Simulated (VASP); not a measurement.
# Ni (I4/mmm) in VASP: single point with PBE

Aim: the single point of Ni with PBE.

All numbers are computed with VASP 6.6.1; they aren't measurements. Logs are shortened: lines on timing, memory, paths and dates and some standing lists are left out, and cuts for length are marked.

## Step 1: The cell of the first run

It takes space group I4/mmm (No. 139, tetragonal). Conventional cell: a = 2.950 Å, b = 2.950 Å, c = 2.531 Å, α = 90.00°, β = 90.00°, γ = 90.00°. Ni (site symmetry 4/mmm) has 14 Ni at 2.44 to 2.95 Å within 3.2 Å.

## Step 2: Single point, PBE, collinear spin, ferromagnetic start

INCAR

```
PREC = Accurate
ENCUT = 590
EDIFF = 1E-6
ISMEAR = 0
SIGMA = 0.1
LREAL = False
LASPH = True
NELM = 200
ALGO = Normal
ISIF = 2
LWAVE = False
LCHARG = True
ISPIN = 2
MAGMOM = 0.73 0.73
LORBIT = 11
LMAXMIX = 4
GGA = PE
LELF = True
LVHAR = True
NBANDS = 29
GGA_COMPAT = False
```

KPOINTS

```
Automatic mesh
0
Gamma
  20 20 10
```

POSCAR

```
Ni
1.0
    2.0859530684     -1.2654272003      0.0000000000
    2.0859530684      1.2654272003      0.0000000000
    0.0000000000      0.0000000000      4.1717373300
Ni
2
Direct
    0.7500000000      0.2500000000      0.2500000000
    0.2500000000      0.7500000000      0.7500000000
```

Potentials or basis: VASP PAW PBE potentials, release 64 (Ni_sv_GW).

The run is started by

```console
> cat potpaw_PBE.64/Ni_sv_GW/POTCAR > POTCAR
> mpirun -np 1 vasp_std > vasp.out
```

OUTCAR:

```text
PREC = Accurate
   ENCUT = 590
   EDIFF = 1E-6
   ISMEAR = 0
   LREAL = False
   LASPH = True
   NELM = 200
   ISIF = 2
   ISPIN = 2
   LORBIT = 11
   GGA = PE

 ion  position               nearest neighbor table
   1  0.750  0.250  0.250-   2 2.44   2 2.44   2 2.44   2 2.44
   2  0.250  0.750  0.750-   1 2.44   1 2.44   1 2.44   1 2.44

  LATTYP: Found a base centered orthorhombic cell.
 ALAT       =     2.5308544006
 B/A-ratio  =     1.6484180741
 C/A-ratio  =     1.6483513745

  Lattice vectors:

 A1 = (  -2.0859530684,  -1.2654272003,   0.0000000000)
 A2 = (   2.0859530684,  -1.2654272003,   0.0000000000)
 A3 = (   0.0000000000,   0.0000000000,   4.1717373300)

Analysis of symmetry for initial positions (statically):
=====================================================================
 Subroutine PRICEL returns following result:

  LATTYP: Found a face centered orthorhombic cell.
 ALAT       =     2.5308544006
 B/A-ratio  =     1.6483513745
 C/A-ratio  =     1.6484180741
[... 12 lines left out ...]
 Subroutine GETGRP returns: Found  8 space group operations
 (whereof  4 operations were pure point group operations)
 out of a pool of  8 trial point group operations.

The static configuration has the point symmetry C_2h.
 The point group associated with its full space group is D_2h.

Analysis of symmetry for dynamics (positions and initial velocities):
=====================================================================
 Subroutine PRICEL returns following result:

  LATTYP: Found a face centered orthorhombic cell.
 ALAT       =     2.5308544006
 B/A-ratio  =     1.6483513745
 C/A-ratio  =     1.6484180741
[... 12 lines left out ...]
 Subroutine GETGRP returns: Found  8 space group operations
 (whereof  4 operations were pure point group operations)
 out of a pool of  8 trial point group operations.

The dynamic configuration has the point symmetry C_2h.
 The point group associated with its full space group is D_2h.

Analysis of structural, dynamic, and magnetic symmetry:
=====================================================================
 Subroutine PRICEL returns following result:

  LATTYP: Found a face centered orthorhombic cell.
 ALAT       =     2.5308544006
 B/A-ratio  =     1.6483513745
 C/A-ratio  =     1.6484180741
[... 12 lines left out ...]
 Subroutine GETGRP returns: Found  8 space group operations
 (whereof  4 operations were pure point group operations)
 out of a pool of  8 trial point group operations.

The overall configuration has the point symmetry C_2h.
 The point group associated with its full space group is D_2h.

 Subroutine INISYM returns: Found  8 space group operations
 (whereof  4 operations are pure point group operations),
 and found     2 'primitive' translations

----------------------------------------------------------------------------------------

                                     Primitive cell

  volume of cell :      11.0118

  direct lattice vectors                    reciprocal lattice vectors
    -2.085953068  0.000000000  2.085868665    -0.239698586  0.395123481  0.239708285
    -2.085953068 -1.265427200  0.000000000    -0.239698586 -0.395123481 -0.239708285
     0.000000000 -1.265427200  2.085868665     0.239698586 -0.395123481  0.239708285

  length of vectors
     2.949923438  2.439775851  2.439703688     0.520613137  0.520613137  0.520613137

  position of ions in fractional coordinates (direct lattice)
     0.500000000  0.500000000  0.000000000

  ion indices of the primitive-cell ions
   primitive index   ion index
                 1           1

----------------------------------------------------------------------------------------

 KPOINTS: Automatic mesh

Automatic generation of k-mesh.
 Grid dimensions read from file:
 generate k-points for:   20   20   10

 Generating k-lattice:

  Cartesian coordinates                     Fractional coordinates (reciprocal lattice)
     0.011984929 -0.019756174  0.000000000     0.050000000 -0.000000000  0.000000000
     0.011984929  0.019756174  0.000000000    -0.000000000  0.050000000  0.000000000
     0.000000000  0.000000000  0.023970828     0.000000000  0.000000000  0.100000000

  Length of vectors
     0.023107249  0.023107249  0.023970828

  Shift w.r.t. Gamma in fractional coordinates (k-lattice)
     0.000000000  0.000000000  0.000000000

 Subroutine IBZKPT returns following result:
 ===========================================

 Found    666 irreducible k-points:

 Following reciprocal coordinates:
            Coordinates               Weight
  0.000000  0.000000  0.000000      1.000000
  0.050000 -0.000000  0.000000      4.000000
  0.100000 -0.000000  0.000000      4.000000
  0.150000  0.000000  0.000000      4.000000
  0.200000 -0.000000  0.000000      4.000000
  0.250000  0.000000  0.000000      4.000000
[... 16 lines left out ...]
 -0.400000  0.050000  0.000000      4.000000
 -0.350000  0.050000  0.000000      4.000000
 [... further k-points ...]
   k-points           NKPTS =    666   k-points in BZ     NKDIM =    666   number of bands    NBANDS=     29
   number of dos      NEDOS =    301   number of ions     NIONS =      2
   total plane-waves  NPLWV =  14400
   dimension x,y,z NGX =    20 NGY =   20 NGZ =   36
   dimension x,y,z NGXF=    40 NGYF=   40 NGZF=   72
   ions per type =               2
   NGX,Y,Z   is equivalent  to a cutoff of  13.63, 13.63, 14.35 a.u.
   NGXF,Y,Z  is equivalent  to a cutoff of  27.26, 27.26, 28.69 a.u.
 SYSTEM =  unknown system
   PREC   = accura    normal or accurate (medium, high low for compatibility)
   ISTART =      0    job   : 0-new  1-cont  2-samecut
   ICHARG =      2    charge: 1-file 2-atom 10-const
   ISPIN  =      2    spin polarized calculation?
   LNONCOLLINEAR =      F non collinear calculations
   LSORBIT =      F    spin-orbit coupling
   LASPH  =      T    aspherical Exc in radial PAW
   ENCUT  =  590.0 eV  43.36 Ry    6.59 a.u.   4.83  4.83  8.26*2*pi/ulx,y,z
   NELM   =    200;   NELMIN=  2; NELMDL= -5     # of ELM steps
   EDIFF  = 0.1E-05   stopping-criterion for ELM
   LREAL  =      F    real-space projection
   EDIFFG = 0.1E-04   stopping-criterion for IOM
   NSW    =      0    number of steps for IOM
   IBRION =     -1    ionic relax: 0-MD 1-quasi-New 2-CG
   NFREE  =      0    steps in history (QN), initial steepest desc. (CG)
   ISIF   =      2    stress and relaxation
   ISYM   =      2    0-nonsym 1-usesym 2-fastsym
   POTIM  = 0.5000    time-step for ionic-motion
   TEBEG  =    0.0;   TEEND  =   0.0 temperature during run
   PSTRESS=    0.0 pullay stress
   NELECT =      36.0000    total number of electrons
   NUPDOWN=      -1.0000    fix difference up-down
   EMIN   =  10.00;   EMAX   =-10.00  energy-range for DOS
   EFERMI =   0.00;   METHOD = LEGACY
   ISMEAR =     0;   SIGMA  =   0.10  broadening in eV -4-tet -1-fermi 0-gaus
   EFERMI_NEDOS =   21; number of points for ismear=-14 and -15
   IALGO  =     38    algorithm
   IMIX   =      4    mixing-type and parameters
     AMIX     =   0.40;   BMIX     =  1.00
     AMIX_MAG =   1.60;   BMIX_MAG =  1.00
  volume/ion in A,a.u.               =      11.01        74.31
  Fermi-wavevector in a.u.,A,eV,Ry     =   1.928470  3.644279 50.599995  3.718995
  Thomas-Fermi vector in A             =   2.961149
   LORBIT       =     11    0 simple, 1 ext, 2 COOP (PROOUT), +10 PAW based schemes
   GGA     = PE    functional components
   LHFCALC =     F    Hartree Fock is set to
   AEXX    =    0.0000 exact exchange contribution
   IVDW    =     0    specifies the selected vdW correction
   LEPSILON=     F    determine dielectric tensor
   LRPA    =     F    only Hartree local field effects (RPA)
 spin polarized calculation
 Gauss-broadening in eV      SIGMA  =   0.10
  energy-cutoff  :      590.00
  volume of cell :       22.02
 maximum number of plane-waves:       740
   NGX =  9   NGY =  9   NGZ = 17

 number of electron      35.9999968 magnetization       1.2074346

 Free energy of the ion-electron system (eV)
  ---------------------------------------------------
  ext. energy  EPLUGINS =         0.00000000
  ---------------------------------------------------
  free energy    TOTEN  =       -12.68750316 eV

  energy without entropy =      -12.67501600  energy(sigma->0) =      -12.68125958

 E-fermi :   7.6307     XC(G=0): -13.7881

 val. band max:        7.6305554553   @ k =   0.3500   0.0500   0.1000
 cond. band min:       7.6311863174   @ k =   0.4000   0.3500   0.3000
 fundamental gap:      0.0006308622
 Fermi energy:         7.6306957503

 spin component 1

 k-point     1 :       0.0000    0.0000    0.0000
  band No.  band energies     occupation
      1     -95.8756      1.00000
      2     -95.8447      1.00000
      3     -56.3261      1.00000
      4     -56.2852      1.00000
      5     -56.2741      1.00000
      6     -56.0776      1.00000
[... 757 lines left out ...]
     28      34.3261      0.00000
     29      35.8691      0.00000

 [... further k-points ...]

 spin component 2

 k-point     1 :       0.0000    0.0000    0.0000
  band No.  band energies     occupation
      1     -95.0723      1.00000
      2     -95.0405      1.00000
      3     -55.5416      1.00000
      4     -55.4812      1.00000
      5     -55.4275      1.00000
      6     -55.3219      1.00000
[... 757 lines left out ...]
     28      34.4223      0.00000
     29      35.8184      0.00000

 [... further k-points ...]

------------------------ aborting loop because EDIFF is reached ----------------------------------------

  FORCE on cell =-STRESS in cart. coord.  units (eV):
  Direction    XX          YY          ZZ          XY          YZ          ZX
  --------------------------------------------------------------------------------------
  -------------------------------------------------------------------------------------
  Total       -0.5292266     -0.5368912     -0.5387824      0.0000000     -0.0000000      0.0000000
  in kB      -38.5002551    -39.0578369    -39.1954193      0.0000000     -0.0000000      0.0000000
  external PRESSURE =     -38.9178371 kB  Pullay stress =       0.0000000 kB

 VOLUME and BASIS-vectors are now :
 -----------------------------------------------------------------------------
  energy-cutoff  :      590.00
  volume of cell :       22.02
      direct lattice vectors                 reciprocal lattice vectors
     2.085953068 -1.265427200  0.000000000     0.239698586 -0.395123481  0.000000000
     2.085953068  1.265427200  0.000000000     0.239698586  0.395123481  0.000000000
     0.000000000  0.000000000  4.171737330     0.000000000  0.000000000  0.239708285

 POSITION                                       TOTAL-FORCE (eV/Angst)
 -----------------------------------------------------------------------------------
      2.08595     -0.63271      1.04293        -0.000000      0.000000      0.000000
      2.08595      0.63271      3.12880         0.000000     -0.000000      0.000000
 -----------------------------------------------------------------------------------
    total drift:                                0.000000      0.000000      0.000000

  FREE ENERGIE OF THE ION-ELECTRON SYSTEM (eV)
  ---------------------------------------------------
  free  energy   TOTEN  =       -12.6875031648 eV

  energy  without entropy=      -12.6750159950  energy(sigma->0) =      -12.68125958

 total charge

# of ion       s       p       d       f       tot
--------------------------------------------------
    1        2.240   6.293   7.819   0.005  16.358
    2        2.240   6.293   7.819   0.005  16.358
--------------------------------------------------
tot          4.480  12.586  15.639   0.010  32.715

 magnetization (x)

# of ion       s       p       d       f       tot
--------------------------------------------------
    1       -0.002  -0.014   0.657  -0.000   0.641
    2       -0.002  -0.014   0.657  -0.000   0.641
--------------------------------------------------
tot         -0.003  -0.028   1.314  -0.000   1.283
```

It took 11 min on 1 thread of AMD EPYC 9R45 (Zen 5), shared host; peak memory 0.78 GiB.

What came out:

- Free energy: -12.6875 eV
- Pressure: -3.9 GPa
- Net moment: 1.21 μB per cell
- Site moments: Ni +0.64 μB
- Valence electrons inside the program's atomic spheres: Ni 16.36

Levels at points of the mesh, in eV from the Fermi level:
Spin up:
```
           k point  band 16  band 17  band 18  band 19  band 20  band 21  band 22  band 23
(0.00, 0.00, 0.00)    -1.72    -0.93    -0.59    -0.55    -0.24     5.17    21.67    23.35
(0.50, 0.00, 0.00)    -1.15    -0.47    -0.47     2.05     2.05    10.57    10.57    11.06
(0.50, 0.50, 0.00)    -0.43    -0.42    -0.25    -0.25     5.17     7.67     7.67    13.94
(0.00, 0.00, 0.50)    -1.92    -1.18    -1.18    -0.75    -0.75    13.41    13.41    23.85
(0.50, 0.00, 0.50)    -0.56    -0.21    -0.21     0.70     0.70     7.00     7.00    17.75
(0.50, 0.50, 0.50)    -1.60    -0.34    -0.34     3.57     3.57     5.71     5.71    17.23
```
Spin down:
```
           k point  band 15  band 16  band 17  band 18  band 19  band 20
(0.00, 0.00, 0.00)    -1.04    -1.01    -0.65    -0.48    -0.10     0.52
(0.50, 0.00, 0.00)    -0.65    -0.65     0.33     0.33     2.48     2.48
(0.50, 0.50, 0.00)    -0.48     0.33     0.33     0.52     0.68     5.65
(0.00, 0.00, 0.50)    -1.19    -1.19    -0.47    -0.47    -0.30    -0.30
(0.50, 0.00, 0.50)     0.22     0.22     0.65     0.65     0.65     0.65
(0.50, 0.50, 0.50)    -0.92    -0.92     0.42     0.42     3.67     3.67
```

Caveat: the cell stands under tension.
